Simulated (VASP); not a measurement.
# Hf (Im-3m) in VASP: further runs, part 2 of 2

VASP 6.6.1.

**3. Single point, PBEsol (21.32 Å³/atom)**

This run uses another cell than the first one, of 21.32 Å³/atom.

INCAR

```
PREC = Accurate
ENCUT = 500
EDIFF = 1E-6
ISMEAR = 0
SIGMA = 0.05
LREAL = F
LASPH = T
NELM = 120
ALGO = Normal
ISIF = 2
LWAVE = F
LCHARG = F
GGA = PS
NBANDS = 11
GGA_COMPAT = F
```

KPOINTS

```
Automatic mesh
0
Gamma
  18 18 18
```

POSCAR

```
Hf
1.0
   -1.7467108229      1.7467108229      1.7467108229
    1.7467108229     -1.7467108229      1.7467108229
    1.7467108229      1.7467108229     -1.7467108229
Hf
1
Direct
    0.0000000000      0.0000000000      0.0000000000
```

Potentials or basis: VASP PAW PBE potentials, release 64 (Hf_pv).

Started as:

```
cat potpaw_PBE.64/Hf_pv/POTCAR > POTCAR
mpirun -np 1 vasp_std > vasp.out
```

OUTCAR:

```text
PREC = Accurate
   ENCUT = 500
   EDIFF = 1E-6
   ISMEAR = 0
   LREAL = F
   LASPH = T
   NELM = 120
   ISIF = 2
   GGA = PS

 ion  position               nearest neighbor table
   1  0.000  0.000  0.000-

  LATTYP: Found a body centered cubic cell.
 ALAT       =     3.4934216458

  Lattice vectors:

 A1 = (  -1.7467108229,   1.7467108229,   1.7467108229)
 A2 = (   1.7467108229,  -1.7467108229,   1.7467108229)
 A3 = (   1.7467108229,   1.7467108229,  -1.7467108229)

Analysis of symmetry for initial positions (statically):
=====================================================================
 Subroutine PRICEL returns:
 Original cell was already a primitive cell.

 Routine SETGRP: Setting up the symmetry group for a
 body centered cubic supercell.

 Subroutine GETGRP returns: Found 48 space group operations
 (whereof 48 operations were pure point group operations)
 out of a pool of 48 trial point group operations.

The static configuration has the point symmetry O_h .

Analysis of symmetry for dynamics (positions and initial velocities):
=====================================================================
 Subroutine PRICEL returns:
 Original cell was already a primitive cell.

 Routine SETGRP: Setting up the symmetry group for a
 body centered cubic supercell.

 Subroutine GETGRP returns: Found 48 space group operations
 (whereof 48 operations were pure point group operations)
 out of a pool of 48 trial point group operations.

The dynamic configuration has the point symmetry O_h .

 Subroutine INISYM returns: Found 48 space group operations
 (whereof 48 operations are pure point group operations),
 and found     1 'primitive' translations

----------------------------------------------------------------------------------------

                                     Primitive cell

  volume of cell :      21.3168

[... 112 lines left out ...]
   LHFCALC =     F    Hartree Fock is set to
   AEXX    =    0.0000 exact exchange contribution
   IVDW    =     0    specifies the selected vdW correction
   LEPSILON=     F    determine dielectric tensor
   LRPA    =     F    only Hartree local field effects (RPA)
 non-spin polarized calculation
 Gauss-broadening in eV      SIGMA  =   0.05
  energy-cutoff  :      500.00
  volume of cell :       21.32
 maximum number of plane-waves:       559
 NGX is ok and might be reduce to    24

 number of electron      10.0000000 magnetization

 number of electron       9.9999998 magnetization

 Free energy of the ion-electron system (eV)
  ---------------------------------------------------
  ext. energy  EPLUGINS =         0.00000000
  ---------------------------------------------------
  free energy    TOTEN  =       -10.33443207 eV

  energy without entropy =      -10.33167532  energy(sigma->0) =      -10.33305370

 E-fermi :   4.7447     XC(G=0): -11.6130

 val. band max:        4.7327686600   @ k =   0.3333   0.1667   0.1667
 cond. band min:       4.7489046744   @ k =   0.2778   0.2222   0.0000
 fundamental gap:      0.0161360144
 Fermi energy:         4.7446812408

 k-point     1 :       0.0000    0.0000    0.0000
  band No.  band energies     occupation
      1     -24.8473      2.00000
      2     -24.8473      2.00000
      3     -24.8473      2.00000
      4      -2.4547      2.00000
      5       6.2901      0.00000
      6       6.2901      0.00000
      7       6.2901      0.00000
      8       9.2269      0.00000
      9       9.2269      0.00000
     10      18.2970      0.00000
     11      18.2970      0.00000
[... 309 lines left out ...]
 k-point    24 :       0.3889    0.1111    0.0000
  band No.  band energies     occupation
      1     -25.7544      2.00000
      2     -25.1849      2.00000
      3     -24.8954      2.00000
      4       1.5306      2.00000
      5       4.2253      2.00000
      6       5.4175      0.00000
      7       8.9379      0.00000
      8      10.1876      0.00000
      9      12.7319      0.00000
     10      15.2620      0.00000
     11      16.5036      0.00000

 [... further k-points ...]

------------------------ aborting loop because EDIFF is reached ----------------------------------------

  FORCE on cell =-STRESS in cart. coord.  units (eV):
  Direction    XX          YY          ZZ          XY          YZ          ZX
  --------------------------------------------------------------------------------------
  -------------------------------------------------------------------------------------
  Total       -0.0697236     -0.0697236     -0.0697236     -0.0000000      0.0000000     -0.0000000
  in kB       -5.2404334     -5.2404334     -5.2404334     -0.0000000      0.0000000     -0.0000000
  external PRESSURE =      -5.2404334 kB  Pullay stress =       0.0000000 kB

 VOLUME and BASIS-vectors are now :
 -----------------------------------------------------------------------------
  energy-cutoff  :      500.00
  volume of cell :       21.32
      direct lattice vectors                 reciprocal lattice vectors
    -1.746710823  1.746710823  1.746710823     0.000000000  0.286252305  0.286252305
     1.746710823 -1.746710823  1.746710823     0.286252305  0.000000000  0.286252305
     1.746710823  1.746710823 -1.746710823     0.286252305  0.286252305  0.000000000

 POSITION                                       TOTAL-FORCE (eV/Angst)
 -----------------------------------------------------------------------------------
      0.00000      0.00000      0.00000         0.000000      0.000000      0.000000
 -----------------------------------------------------------------------------------
    total drift:                                0.000000      0.000000      0.000000

  FREE ENERGIE OF THE ION-ELECTRON SYSTEM (eV)
  ---------------------------------------------------
  free  energy   TOTEN  =       -10.3344320743 eV

  energy  without entropy=      -10.3316753220  energy(sigma->0) =      -10.33305370
```

OSZICAR:

```text
N       E                     dE             d eps       ncg     rms          rms(c)
DAV:   1     0.118756053376E+02    0.11876E+02   -0.56226E+03  4338   0.819E+02
DAV:   2    -0.102459238043E+02   -0.22122E+02   -0.21448E+02  5322   0.152E+02
DAV:   3    -0.106795972385E+02   -0.43367E+00   -0.42906E+00  5384   0.146E+01
DAV:   4    -0.106810913166E+02   -0.14941E-02   -0.14938E-02  4792   0.104E+00
DAV:   5    -0.106810991245E+02   -0.78079E-05   -0.78076E-05  5356   0.666E-02    0.460E+01
DAV:   6    -0.104231480264E+02    0.25795E+00   -0.21215E-01  4812   0.333E+00    0.269E+01
DAV:   7    -0.103384862656E+02    0.84662E-01   -0.30256E-01  4896   0.382E+00    0.105E+00
DAV:   8    -0.103344080202E+02    0.40782E-02   -0.20386E-02  4734   0.102E+00    0.432E-01
DAV:   9    -0.103344299653E+02   -0.21945E-04   -0.32251E-04  5506   0.151E-01    0.430E-02
DAV:  10    -0.103344320333E+02   -0.20680E-05   -0.13699E-05  4978   0.278E-02    0.203E-02
DAV:  11    -0.103344320743E+02   -0.41004E-07   -0.21418E-06  4968   0.109E-02
   1 F= -.10334432E+02 E0= -.10333054E+02  d E =-.275675E-02
```

It took 15 s on 1 thread of Intel Xeon 8481C, shared host; peak memory 0.17 GiB.

Results:

- Free energy: -10.3344 eV
- Pressure: -0.5 GPa
- Band gap on the k mesh: zero (bands 5 and 6 overlap by 2.24 eV)

Levels at points of the mesh, in eV from the Fermi level:
| k point | band 2 | band 3 | band 4 | band 5 | band 6 | band 7 | band 8 | band 9 |
| --- | --- | --- | --- | --- | --- | --- | --- | --- |
| (0.00, 0.00, 0.00) | -29.59 | -29.59 | -7.20 | 1.55 | 1.55 | 1.55 | 4.48 | 4.48 |
| (0.50, 0.00, 0.00) | -29.90 | -29.60 | -3.53 | -0.59 | 1.28 | 4.33 | 5.39 | 8.06 |
| (0.50, 0.50, 0.50) | -30.27 | -30.27 | -2.78 | -2.78 | 7.16 | 7.16 | 7.16 | 7.62 |

Caveat: the PAW data sets were made with another functional, which shifts forces and pressure a little; spin-orbit coupling is left out, which moves the levels of the heavy elements.
